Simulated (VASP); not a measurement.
Set up this calculation in VASP 6.6.1, as the native input.

| Quantity | Value |
| --- | --- |
| Task | equation of state |
| Functional | vdW-DF2 |
| Potentials or basis | VASP PAW PBE potentials, release 64 (Li_sv) |
| Cutoff | 650 eV |
| k mesh | 15 × 15 × 15 |
| Occupations | methfessel-paxton, width 0.1 eV |
| Spin | no spin polarisation |
| Tolerance level | standard |
| Purpose | equation of state |
| Eos scales | [0.92, 0.96, 1.0, 1.04, 1.08] |
| Further INCAR settings | ALGO = Normal; EDIFF = 1e-06; NSW = 0 |

The structure of Li lies in POSCAR.step2:

```
Li
1.0
   -1.7309356065      1.7309356065      1.7309356065
    1.7309356065     -1.7309356065      1.7309356065
    1.7309356065      1.7309356065     -1.7309356065
Li
1
Direct
    0.0000000000      0.0000000000      0.0000000000
```

The structure of Li lies in POSCAR.step3:

```
Li
1.0
   -1.7546500000      1.7546500000      1.7546500000
    1.7546500000     -1.7546500000      1.7546500000
    1.7546500000      1.7546500000     -1.7546500000
Li
1
Direct
    0.0000000000      0.0000000000      0.0000000000
```

The structure of Li lies in POSCAR.step4:

```
Li
1.0
   -1.7777401479      1.7777401479      1.7777401479
    1.7777401479     -1.7777401479      1.7777401479
    1.7777401479      1.7777401479     -1.7777401479
Li
1
Direct
    0.0000000000      0.0000000000      0.0000000000
```

The structure of Li lies in POSCAR.step5:

```
Li
1.0
   -1.8002455769      1.8002455769      1.8002455769
    1.8002455769     -1.8002455769      1.8002455769
    1.8002455769      1.8002455769     -1.8002455769
Li
1
Direct
    0.0000000000      0.0000000000      0.0000000000
```

The input as run:

POSCAR.step1

```
Li
1.0
   -1.7065529839      1.7065529839      1.7065529839
    1.7065529839     -1.7065529839      1.7065529839
    1.7065529839      1.7065529839     -1.7065529839
Li
1
Direct
    0.0000000000      0.0000000000      0.0000000000
```

INCAR

```
GGA      = ML             # functional
LUSE_VDW = True         
AGGAC    = 0.0          
ZAB_VDW  = -1.8867      
ISMEAR   = 1              # smearing method
SIGMA    = 0.1            # smearing width, eV
LWAVE    = False          # write WAVECAR
LCHARG   = False          # write CHGCAR
ISIF     = 2              # what is computed and relaxed
NSW      = 0              # ionic steps
PREC     = Accurate       # precision mode
LASPH    = True           # aspherical terms in the spheres
LREAL    = False          # projectors in reciprocal space
ALGO     = Normal         # electronic algorithm
EDIFF    = 1E-6           # SCF threshold, eV
NELM     = 120            # most SCF steps
GGA_COMPAT= False        
ENCUT    = 650            # plane-wave cutoff, eV
KPAR     = 2
```

KPOINTS

```
Automatic mesh
0
Gamma
  15 15 15
  0 0 0
```

Potentials or basis: VASP PAW PBE potentials, release 64 (Li_sv).

The run is started by

```console
$ cat potpaw_PBE.64/Li_sv/POTCAR > POTCAR
$ cp POSCAR.step1 POSCAR
$ mpirun -np 2 vasp_std > vasp.out
$ cp POSCAR.step2 POSCAR
$ mpirun -np 2 vasp_std > vasp.out
$ cp POSCAR.step3 POSCAR
$ mpirun -np 2 vasp_std > vasp.out
$ cp POSCAR.step4 POSCAR
$ mpirun -np 2 vasp_std > vasp.out
$ cp POSCAR.step5 POSCAR
$ mpirun -np 2 vasp_std > vasp.out
```

Results of the run:

```yaml
Equilibrium_volume: "19.53 Å³/atom (rough: see the caveat)"
Bulk_modulus: 14.5 GPa (rough)
```

Caveat: the minimum lies near or beyond the end of the volumes run; the PAW data sets were made with another functional, which shifts forces and pressure a little.

Run time: 91 s on 2 MPI ranks on Intel(R) Xeon(R) Platinum 8488C (Sapphire Rapids) (shared host), peak memory 0.31 GiB a rank.
